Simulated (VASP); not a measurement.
# As in VASP: single point with revPBE

Aim: the single point of As with revPBE.

All numbers are computed with VASP 6.6.1; they aren't measurements. Logs are shortened: lines on timing, memory, paths and dates and some standing lists are left out, and cuts for length are marked.

## (1) The cell of the first run

The cell holds a single atom in a box, 1 atom: a = 14.000 Å, b = 14.400 Å, c = 14.800 Å, α = 90.00°, β = 90.00°, γ = 90.00°.

## (2) Single point, revPBE, collinear spin

The input, INCAR:

```
  ALGO = Normal
  EDIFF = 1E-6
  ENCUT = 400
  GGA = RE
  GGA_COMPAT = False
  ISIF = 2
  ISMEAR = -1
  ISPIN = 2
  ISYM = 0
  LASPH = True
  LCHARG = False
  LORBIT = 11
  LREAL = False
  LWAVE = False
  MAGMOM = 3
  NBANDS = 12
  NELM = 200
  PREC = Accurate
  SIGMA = 0.01
```

The input, KPOINTS:

```
k-points
0
Gamma
  1 1 1
```

The input, POSCAR:

```
As
1.0
   14.0000000000      0.0000000000      0.0000000000
    0.0000000000     14.4000000000      0.0000000000
    0.0000000000      0.0000000000     14.8000000000
As
1
Direct
    0.5000000000      0.5000000000      0.5000000000
```

Potentials or basis: VASP PAW PBE potentials, release 64 (As).

On the command line:

```console
cat potpaw_PBE.64/As/POTCAR > POTCAR
mpirun -np 1 vasp_gam > vasp.out
```

OUTCAR:

```text
EDIFF = 1E-6
   ENCUT = 400
   GGA = RE
   ISIF = 2
   ISMEAR = -1
   ISPIN = 2
   ISYM = 0
   LASPH = True
   LORBIT = 11
   LREAL = False
   NELM = 200
   PREC = Accurate

 ion  position               nearest neighbor table
   1  0.500  0.500  0.500-

IMPORTANT INFORMATION: All symmetrisations will be switched off!
NOSYMM: (Re-)initialisation of all symmetry stuff for point group C_1.

----------------------------------------------------------------------------------------

                                     Primitive cell

  volume of cell :    2983.6800

  direct lattice vectors                    reciprocal lattice vectors
    14.000000000  0.000000000  0.000000000     0.071428571  0.000000000  0.000000000
     0.000000000 14.400000000  0.000000000     0.000000000  0.069444444  0.000000000
     0.000000000  0.000000000 14.800000000     0.000000000  0.000000000  0.067567568

  length of vectors
    14.000000000 14.400000000 14.800000000     0.071428571  0.069444444  0.067567568

  position of ions in fractional coordinates (direct lattice)
     0.500000000  0.500000000  0.500000000

  ion indices of the primitive-cell ions
   primitive index   ion index
                 1           1

----------------------------------------------------------------------------------------

 KPOINTS: k-points

Automatic generation of k-mesh.
 Grid dimensions read from file:
 generate k-points for:    1    1    1

 Generating k-lattice:

  Cartesian coordinates                     Fractional coordinates (reciprocal lattice)
     0.071428571  0.000000000  0.000000000     1.000000000  0.000000000  0.000000000
     0.000000000  0.069444444  0.000000000     0.000000000  1.000000000  0.000000000
     0.000000000  0.000000000  0.067567568     0.000000000  0.000000000  1.000000000

  Length of vectors
     0.071428571  0.069444444  0.067567568

  Shift w.r.t. Gamma in fractional coordinates (k-lattice)
     0.000000000  0.000000000  0.000000000

 Subroutine IBZKPT returns following result:
 ===========================================

 Found      1 irreducible k-points:

 Following reciprocal coordinates:
            Coordinates               Weight
  0.000000  0.000000  0.000000      1.000000
   k-points           NKPTS =      1   k-points in BZ     NKDIM =      1   number of bands    NBANDS=     12
   number of dos      NEDOS =    301   number of ions     NIONS =      1
   total plane-waves  NPLWV = 903168
   dimension x,y,z NGX =    96 NGY =   96 NGZ =   98
   dimension x,y,z NGXF=   192 NGYF=  192 NGZF=  196
   ions per type =               1
   NGX,Y,Z   is equivalent  to a cutoff of  11.40, 11.08, 11.01 a.u.
   NGXF,Y,Z  is equivalent  to a cutoff of  22.80, 22.17, 22.02 a.u.
 SYSTEM =  unknown system
   PREC   = accura    normal or accurate (medium, high low for compatibility)
   ISTART =      0    job   : 0-new  1-cont  2-samecut
   ICHARG =      2    charge: 1-file 2-atom 10-const
   ISPIN  =      2    spin polarized calculation?
   LNONCOLLINEAR =      F non collinear calculations
   LSORBIT =      F    spin-orbit coupling
   LASPH  =      T    aspherical Exc in radial PAW
   ENCUT  =  400.0 eV  29.40 Ry    5.42 a.u.  22.83 23.48 24.14*2*pi/ulx,y,z
   NELM   =    200;   NELMIN=  2; NELMDL= -5     # of ELM steps
   EDIFF  = 0.1E-05   stopping-criterion for ELM
   LREAL  =      F    real-space projection
   EDIFFG = 0.1E-04   stopping-criterion for IOM
   NSW    =      0    number of steps for IOM
   IBRION =     -1    ionic relax: 0-MD 1-quasi-New 2-CG
   NFREE  =      0    steps in history (QN), initial steepest desc. (CG)
   ISIF   =      2    stress and relaxation
   ISYM   =      0    0-nonsym 1-usesym 2-fastsym
   POTIM  = 0.5000    time-step for ionic-motion
   TEBEG  =    0.0;   TEEND  =   0.0 temperature during run
   PSTRESS=    0.0 pullay stress
   NELECT =       5.0000    total number of electrons
   NUPDOWN=      -1.0000    fix difference up-down
   EMIN   =  10.00;   EMAX   =-10.00  energy-range for DOS
   EFERMI =   0.00;   METHOD = LEGACY
   ISMEAR =    -1;   SIGMA  =   0.01  broadening in eV -4-tet -1-fermi 0-gaus
   EFERMI_NEDOS =   21; number of points for ismear=-14 and -15
   IALGO  =     38    algorithm
   IMIX   =      4    mixing-type and parameters
     AMIX     =   0.40;   BMIX     =  1.00
     AMIX_MAG =   1.60;   BMIX_MAG =  1.00
  volume/ion in A,a.u.               =    2983.68     20134.87
  Fermi-wavevector in a.u.,A,eV,Ry     =   0.194453  0.367462  0.514462  0.037812
  Thomas-Fermi vector in A             =   0.940288
   LORBIT       =     11    0 simple, 1 ext, 2 COOP (PROOUT), +10 PAW based schemes
   GGA     = RE    functional components
   LHFCALC =     F    Hartree Fock is set to
   AEXX    =    0.0000 exact exchange contribution
   IVDW    =     0    specifies the selected vdW correction
   LEPSILON=     F    determine dielectric tensor
   LRPA    =     F    only Hartree local field effects (RPA)
 spin polarized calculation
  energy-cutoff  :      400.00
  volume of cell :     2983.68
 maximum number of plane-waves:     27122
 NGX is ok and might be reduce to    90

 number of electron       4.9999999 magnetization       3.0000000

 Free energy of the ion-electron system (eV)
  ---------------------------------------------------
  ext. energy  EPLUGINS =         0.00000000
  ---------------------------------------------------
  free energy    TOTEN  =        -1.77501571 eV

  energy without entropy =       -1.77501571  energy(sigma->0) =       -1.77501571

 E-fermi :  -5.5290     XC(G=0):  -0.2969

 val. band max:       -5.8246121245   @ k =   0.0000   0.0000   0.0000
 cond. band min:      -3.4405874835   @ k =   0.0000   0.0000   0.0000
 fundamental gap:      2.3840246410
 Fermi energy:        -5.5289792950

 spin component 1

 k-point     1 :       0.0000    0.0000    0.0000
  band No.  band energies     occupation
      1     -15.0924      1.00000
      2      -5.8246      1.00000
      3      -5.8246      1.00000
      4      -5.8246      1.00000
      5      -0.6193      0.00000
      6       0.3022      0.00000
      7       0.3331      0.00000
      8       0.3590      0.00000
      9       0.3882      0.00000
     10       0.5393      0.00000
     11       0.5628      0.00000
     12       0.9205      0.00000
 Fermi energy:        -5.5289792950

 spin component 2

 k-point     1 :       0.0000    0.0000    0.0000
  band No.  band energies     occupation
      1     -12.6990      1.00000
      2      -3.4406      0.00000
      3      -3.4406      0.00000
      4      -3.4406      0.00000
      5      -0.0408      0.00000
      6       0.5949      0.00000
      7       0.7212      0.00000
      8       0.7309      0.00000
      9       0.7593      0.00000
     10       0.7832      0.00000
     11       0.8006      0.00000
     12       1.3741      0.00000

------------------------ aborting loop because EDIFF is reached ----------------------------------------

  FORCE on cell =-STRESS in cart. coord.  units (eV):
  Direction    XX          YY          ZZ          XY          YZ          ZX
  --------------------------------------------------------------------------------------
  -------------------------------------------------------------------------------------
  Total       -0.0031708     -0.0029415     -0.0027665      0.0000000     -0.0000000     -0.0000000
  in kB       -0.0017027     -0.0015795     -0.0014856      0.0000000     -0.0000000     -0.0000000
  external PRESSURE =      -0.0015893 kB  Pullay stress =       0.0000000 kB

 VOLUME and BASIS-vectors are now :
 -----------------------------------------------------------------------------
  energy-cutoff  :      400.00
  volume of cell :     2983.68
      direct lattice vectors                 reciprocal lattice vectors
    14.000000000  0.000000000  0.000000000     0.071428571  0.000000000  0.000000000
     0.000000000 14.400000000  0.000000000     0.000000000  0.069444444  0.000000000
     0.000000000  0.000000000 14.800000000     0.000000000  0.000000000  0.067567568

 POSITION                                       TOTAL-FORCE (eV/Angst)
 -----------------------------------------------------------------------------------
      7.00000      7.20000      7.40000        -0.000000     -0.000000      0.000000
 -----------------------------------------------------------------------------------
    total drift:                               -0.000000     -0.000000      0.000000

  FREE ENERGIE OF THE ION-ELECTRON SYSTEM (eV)
  ---------------------------------------------------
  free  energy   TOTEN  =        -1.7750157099 eV

  energy  without entropy=       -1.7750157099  energy(sigma->0) =       -1.77501571

 total charge

# of ion       s       p       d       tot
------------------------------------------
    1        1.323   1.249   0.000   2.572

 magnetization (x)

# of ion       s       p       d       tot
------------------------------------------
    1        0.009   1.249   0.000   1.258
```

OSZICAR:

```text
N       E                     dE             d eps       ncg     rms          rms(c)
DAV:   1     0.223285377362E+02    0.22329E+02   -0.63153E+02    56   0.139E+02
DAV:   2     0.400288378044E+01   -0.18326E+02   -0.17154E+02    88   0.185E+01
[... 16 lines left out ...]
DAV:  19    -0.177498352208E+01   -0.59648E-04   -0.15279E-06    52   0.259E-03    0.126E-04
DAV:  20    -0.177500421822E+01   -0.20696E-04   -0.97633E-08    56   0.655E-04    0.835E-05
DAV:  21    -0.177501096579E+01   -0.67476E-05   -0.59140E-08    56   0.594E-04    0.513E-05
DAV:  22    -0.177501364145E+01   -0.26757E-05   -0.50882E-08    52   0.547E-04    0.285E-05
DAV:  23    -0.177501513608E+01   -0.14946E-05   -0.16081E-08    48   0.297E-04    0.189E-05
DAV:  24    -0.177501570985E+01   -0.57377E-06   -0.10533E-09    52   0.147E-04
   1 F= -.17750157E+01 E0= -.17750157E+01  d E =-.132744E-12  mag=     3.0000
```

Run time: 5.8 min. Hardware: 1 thread of Intel Xeon 8481C, shared host; peak memory 1.9 GiB.

What came out:

* Free energy: -1.7750 eV
* Pressure: 0.0 GPa
* Band gap on the k mesh: 2.38 eV
* Net moment: 3.00 μB per cell
* Site moments: As +1.26 μB
* Valence electrons inside the program's atomic spheres: As 2.57

Caveat: the PAW data sets were made with another functional, which shifts forces and pressure a little.
